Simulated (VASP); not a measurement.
# MoS2 (C2/m) in VASP: further runs

The runs below take MoS2 through single point, with PBEsol+D3(BJ).

Everything below comes from runs of VASP 6.6.1. Logs are shortened: lines on timing, memory, paths and dates and some standing lists are left out, and cuts for length are marked.

## (1) The cell of the first run

Symmetry: C2/m, No. 12, monoclinic system. Conventional cell: a = 4.961 Å, b = 3.080 Å, c = 6.028 Å, α = 90.00°, β = 105.92°, γ = 90.00°. Mo (site symmetry 2/m) has 6 S at 2.31 to 2.38 Å and 6 Mo at 2.92 to 3.08 Å within 3.1 Å. Within 3.2 Å of S (site symmetry m) lie 3 Mo at 2.31 to 2.38 Å and 9 S at 2.92 to 3.11 Å.

## (2) Single point, PBEsol+D3(BJ)

INCAR reads:

```
PREC = Accurate
ENCUT = 520
EDIFF = 1E-7
ISMEAR = 0
SIGMA = 0.15
LREAL = F
LASPH = T
NELM = 100
ALGO = Normal
ISIF = 2
LWAVE = F
LCHARG = F
GGA = PS
IVDW = 12
NBANDS = 20
```

KPOINTS reads:

```
Automatic mesh
0
Gamma
  15 15 15
```

POSCAR reads:

```
MoS2
1.0
    1.5399048573      0.8268299700      5.7970502989
   -1.5399048573      0.8268299700      5.7970502989
    0.0000000000     -1.6536599400      5.7970502989
Mo S
1 2
Direct
    0.0000000000      0.0000000000      0.0000000000
    0.7592277683      0.7592277683      0.7592277683
    0.2407722317      0.2407722317      0.2407722317
```

Potentials or basis: VASP PAW PBE potentials, release 64 (Mo_sv, S).

Command:

```sh
$ cat potpaw_PBE.64/Mo_sv/POTCAR potpaw_PBE.64/S/POTCAR > POTCAR
$ mpirun -np 1 vasp_std > vasp.out
```

OUTCAR:

```text
PREC = Accurate
   ENCUT = 520
   EDIFF = 1E-7
   ISMEAR = 0
   LREAL = F
   LASPH = T
   NELM = 100
   ISIF = 2
   GGA = PS
   IVDW = 12
 IVDW          = 12

 ion  position               nearest neighbor table
   1  0.000  0.000  0.000-   2 2.31   3 2.31   2 2.38   2 2.38   3 2.38   3 2.38
   2  0.759  0.759  0.759-   1 2.31   1 2.38   1 2.38
   3  0.241  0.241  0.241-   1 2.31   1 2.38   1 2.38

  LATTYP: Found a base centered monoclinic cell.
 ALAT       =     4.9609798200
 B/A-ratio  =     0.6208067411
 C/A-ratio  =     1.2151427269
 COS(beta)  =    -0.2743161984

  Lattice vectors:

 A1 = (   1.5399048573,   2.4804899100,   0.0000000000)
 A2 = (  -1.5399048573,   2.4804899100,   0.0000000000)
 A3 = (   0.0000000000,  -1.6536599400,   5.7970502989)

Analysis of symmetry for initial positions (statically):
=====================================================================
 Subroutine PRICEL returns:
 Original cell was already a primitive cell.

 Routine SETGRP: Setting up the symmetry group for a
 base centered monoclinic supercell.

 Subroutine GETGRP returns: Found  4 space group operations
 (whereof  4 operations were pure point group operations)
 out of a pool of  4 trial point group operations.

The static configuration has the point symmetry C_2h.

Analysis of symmetry for dynamics (positions and initial velocities):
=====================================================================
 Subroutine PRICEL returns:
 Original cell was already a primitive cell.

 Routine SETGRP: Setting up the symmetry group for a
 base centered monoclinic supercell.

 Subroutine GETGRP returns: Found  4 space group operations
 (whereof  4 operations were pure point group operations)
 out of a pool of  4 trial point group operations.

The dynamic configuration has the point symmetry C_2h.

 Subroutine INISYM returns: Found  4 space group operations
 (whereof  4 operations are pure point group operations),
 and found     1 'primitive' translations

----------------------------------------------------------------------------------------

                                     Primitive cell

  volume of cell :      44.2862

  direct lattice vectors                    reciprocal lattice vectors
     1.539904857  0.826829970  5.797050299     0.324695385  0.201573084  0.057500507
    -1.539904857  0.826829970  5.797050299    -0.324695385  0.201573084  0.057500507
     0.000000000 -1.653659940  5.797050299     0.000000000 -0.403146167  0.057500507

  length of vectors
     6.054811883  6.054811883  6.028298546     0.386477825  0.386477825  0.407226154

  position of ions in fractional coordinates (direct lattice)
     0.000000000  0.000000000  0.000000000
     0.759227768  0.759227768  0.759227768
     0.240772232  0.240772232  0.240772232

  ion indices of the primitive-cell ions
   primitive index   ion index
                 1           1
                 2           2
                 3           3

----------------------------------------------------------------------------------------

 KPOINTS: Automatic mesh

Automatic generation of k-mesh.
 Grid dimensions read from file:
 generate k-points for:   15   15   15

 Generating k-lattice:

  Cartesian coordinates                     Fractional coordinates (reciprocal lattice)
     0.021646359  0.013438206  0.003833367     0.066666667  0.000000000  0.000000000
    -0.021646359  0.013438206  0.003833367     0.000000000  0.066666667  0.000000000
     0.000000000 -0.026876411  0.003833367     0.000000000  0.000000000  0.066666667

  Length of vectors
     0.025765188  0.025765188  0.027148410

  Shift w.r.t. Gamma in fractional coordinates (k-lattice)
     0.000000000  0.000000000  0.000000000

 Subroutine IBZKPT returns following result:
 ===========================================

 Found    904 irreducible k-points:

 Following reciprocal coordinates:
            Coordinates               Weight
  0.000000  0.000000  0.000000      1.000000
  0.066667 -0.000000 -0.000000      4.000000
  0.133333  0.000000  0.000000      4.000000
  0.200000 -0.000000  0.000000      4.000000
  0.266667  0.000000  0.000000      4.000000
  0.333333 -0.000000 -0.000000      4.000000
[... 16 lines left out ...]
  0.133333  0.133333 -0.000000      2.000000
  0.200000  0.133333 -0.000000      4.000000
 [... further k-points ...]
   k-points           NKPTS =    904   k-points in BZ     NKDIM =    904   number of bands    NBANDS=     20
   number of dos      NEDOS =    301   number of ions     NIONS =      3
   total plane-waves  NPLWV = 110592
   dimension x,y,z NGX =    48 NGY =   48 NGZ =   48
   dimension x,y,z NGXF=    96 NGYF=   96 NGZF=   96
   ions per type =               1   2
   NGX,Y,Z   is equivalent  to a cutoff of  13.18, 13.18, 13.24 a.u.
   NGXF,Y,Z  is equivalent  to a cutoff of  26.36, 26.36, 26.47 a.u.
 SYSTEM =  unknown system
   PREC   = accura    normal or accurate (medium, high low for compatibility)
   ISTART =      0    job   : 0-new  1-cont  2-samecut
   ICHARG =      2    charge: 1-file 2-atom 10-const
   ISPIN  =      1    spin polarized calculation?
   LNONCOLLINEAR =      F non collinear calculations
   LSORBIT =      F    spin-orbit coupling
   LASPH  =      T    aspherical Exc in radial PAW
   ENCUT  =  520.0 eV  38.22 Ry    6.18 a.u.  11.26 11.26 11.21*2*pi/ulx,y,z
   NELM   =    100;   NELMIN=  2; NELMDL= -5     # of ELM steps
   EDIFF  = 0.1E-06   stopping-criterion for ELM
   LREAL  =      F    real-space projection
   EDIFFG = 0.1E-05   stopping-criterion for IOM
   NSW    =      0    number of steps for IOM
   IBRION =     -1    ionic relax: 0-MD 1-quasi-New 2-CG
   NFREE  =      0    steps in history (QN), initial steepest desc. (CG)
   ISIF   =      2    stress and relaxation
   ISYM   =      2    0-nonsym 1-usesym 2-fastsym
   POTIM  = 0.5000    time-step for ionic-motion
   TEBEG  =    0.0;   TEEND  =   0.0 temperature during run
   PSTRESS=    0.0 pullay stress
   NELECT =      26.0000    total number of electrons
   NUPDOWN=      -1.0000    fix difference up-down
   EMIN   =  10.00;   EMAX   =-10.00  energy-range for DOS
   EFERMI =   0.00;   METHOD = LEGACY
   ISMEAR =     0;   SIGMA  =   0.15  broadening in eV -4-tet -1-fermi 0-gaus
   EFERMI_NEDOS =   21; number of points for ismear=-14 and -15
   IALGO  =     38    algorithm
   IMIX   =      4    mixing-type and parameters
     AMIX     =   0.40;   BMIX     =  1.00
     AMIX_MAG =   1.60;   BMIX_MAG =  1.00
  volume/ion in A,a.u.               =      14.76        99.62
  Fermi-wavevector in a.u.,A,eV,Ry     =   1.370808  2.590451 25.566888  1.879113
  Thomas-Fermi vector in A             =   2.496561
   LORBIT       =      0    0 simple, 1 ext, 2 COOP (PROOUT), +10 PAW based schemes
   GGA     = PS    functional components
   LHFCALC =     F    Hartree Fock is set to
   AEXX    =    0.0000 exact exchange contribution
   IVDW    =    12    specifies the selected vdW correction
   LEPSILON=     F    determine dielectric tensor
   LRPA    =     F    only Hartree local field effects (RPA)
 non-spin polarized calculation
 Gauss-broadening in eV      SIGMA  =   0.15
  energy-cutoff  :      520.00
  volume of cell :       44.29
 maximum number of plane-waves:      1215
 NGX is ok and might be reduce to    48

 number of electron      26.0000000 magnetization

 Free energy of the ion-electron system (eV)
  ---------------------------------------------------
  ext. energy  EPLUGINS =         0.00000000
  ---------------------------------------------------
  free energy    TOTEN  =       -22.23202886 eV

  energy without entropy =      -22.22538389  energy(sigma->0) =      -22.22870637

 E-fermi :  10.1375     XC(G=0): -12.1229

 val. band max:       10.1369152562   @ k =  -0.2667   0.0667   0.4000
 cond. band min:      10.1377700983   @ k =  -0.4000   0.4000   0.2000
 fundamental gap:      0.0008548421
 Fermi energy:        10.1374859663

 k-point     1 :       0.0000    0.0000    0.0000
  band No.  band energies     occupation
      1     -51.2205      2.00000
      2     -25.5178      2.00000
      3     -25.1256      2.00000
      4     -25.0060      2.00000
      5      -5.9509      2.00000
      6      -3.7745      2.00000
[... 12 lines left out ...]
     19      18.5819      0.00000
     20      19.3451      0.00000

 k-point     2 :       0.0667   -0.0000   -0.0000
  band No.  band energies     occupation
      1     -51.2168      2.00000
      2     -25.5116      2.00000
      3     -25.1489      2.00000
      4     -25.0211      2.00000
      5      -5.8635      2.00000
      6      -3.7522      2.00000
[... 12 lines left out ...]
     19      18.7720      0.00000
     20      19.3881      0.00000

 k-point     3 :       0.1333    0.0000    0.0000
  band No.  band energies     occupation
      1     -51.2062      2.00000
      2     -25.4942      2.00000
      3     -25.2254      2.00000
      4     -25.0522      2.00000
      5      -5.6089      2.00000
      6      -3.6842      2.00000
[... 12 lines left out ...]
     19      18.9448      0.00000
     20      19.6907      0.00000

 k-point     4 :       0.2000   -0.0000    0.0000
  band No.  band energies     occupation
      1     -51.1906      2.00000
      2     -25.4707      2.00000
      3     -25.3475      2.00000
      4     -25.0842      2.00000
      5      -5.2115      2.00000
      6      -3.5673      2.00000
[... 429 lines left out ...]
 k-point    23 :       0.1333    0.1333   -0.0000
  band No.  band energies     occupation
      1     -51.2018      2.00000
      2     -25.4886      2.00000
      3     -25.1643      2.00000
      4     -25.1470      2.00000
      5      -5.5388      2.00000
      6      -3.6995      2.00000
[... 12 lines left out ...]
     19      19.0654      0.00000
     20      20.1339      0.00000

 k-point    24 :       0.2000    0.1333   -0.0000
  band No.  band energies     occupation
      1     -51.1904      2.00000
      2     -25.4713      2.00000
      3     -25.2657      2.00000
      4     -25.1553      2.00000
      5      -5.2609      2.00000
      6      -3.6359      2.00000
[... 12 lines left out ...]
     19      18.8808      0.00000
     20      20.0897      0.00000

 [... further k-points ...]

------------------------ aborting loop because EDIFF is reached ----------------------------------------

 Edisp (eV)   -1.34045

 E8    (eV) :    -0.8427

  FORCE on cell =-STRESS in cart. coord.  units (eV):
  Direction    XX          YY          ZZ          XY          YZ          ZX
  --------------------------------------------------------------------------------------
  -------------------------------------------------------------------------------------
  Total       1.05946     7.87624     3.19733     0.00000    -1.56617     0.00000
  in kB      38.32881   284.94513   115.67252     0.00000   -56.66069     0.00000
  external pressure =      146.32 kB  Pullay stress =        0.00 kB

 VOLUME and BASIS-vectors are now :
 -----------------------------------------------------------------------------
  energy-cutoff  :      520.00
  volume of cell :       44.29
      direct lattice vectors                 reciprocal lattice vectors
     1.539904857  0.826829970  5.797050299     0.324695385  0.201573084  0.057500507
    -1.539904857  0.826829970  5.797050299    -0.324695385  0.201573084  0.057500507
     0.000000000 -1.653659940  5.797050299     0.000000000 -0.403146167  0.057500507

 POSITION                                       TOTAL-FORCE (eV/Angst)
 -----------------------------------------------------------------------------------
      0.00000      0.00000      0.00000         0.000000      0.000000     -0.000000
      0.00000      0.00000     13.20384         0.000000     -0.489209      0.938671
      0.00000      0.00000      4.18731         0.000000      0.489209     -0.938671
 -----------------------------------------------------------------------------------
    total drift:                               -0.000000     -0.000000      0.000000

  FREE ENERGIE OF THE ION-ELECTRON SYSTEM (eV)
  ---------------------------------------------------
  free  energy   TOTEN  =       -23.5724790399 eV

  energy  without entropy=      -23.5658340679  energy(sigma->0) =      -23.56915655
```

Wall time 34 min (1 thread of Intel Xeon Platinum 8488C (Sapphire Rapids), shared host); peak memory 0.89 GiB.

What came out:

* Free energy: -23.5725 eV
* Pressure: 14.6 GPa
* Largest force: 1.059 eV/Å
* Band gap on the k mesh: zero (bands 13 and 14 overlap by 0.60 eV)
* Dispersion energy per atom: -0.447 eV

Forces on the atoms (eV/Å):
```
Mo   0.000  0.000  0.000
S    0.000 -0.489  0.939
S    0.000  0.489 -0.939
```

Levels at points of the mesh, in eV from the Fermi level:
| k point | band 11 | band 12 | band 13 | band 14 | band 15 | band 16 |
| --- | --- | --- | --- | --- | --- | --- |
| (0.00, 0.00, 0.00) | -1.34 | -0.96 | -0.27 | 0.41 | 1.01 | 3.42 |

Caveat: the stress differs along the axes, from 4 to 28 GPa; the PAW data sets were made with another functional, which shifts forces and pressure a little.

[end of part 1 of 2]
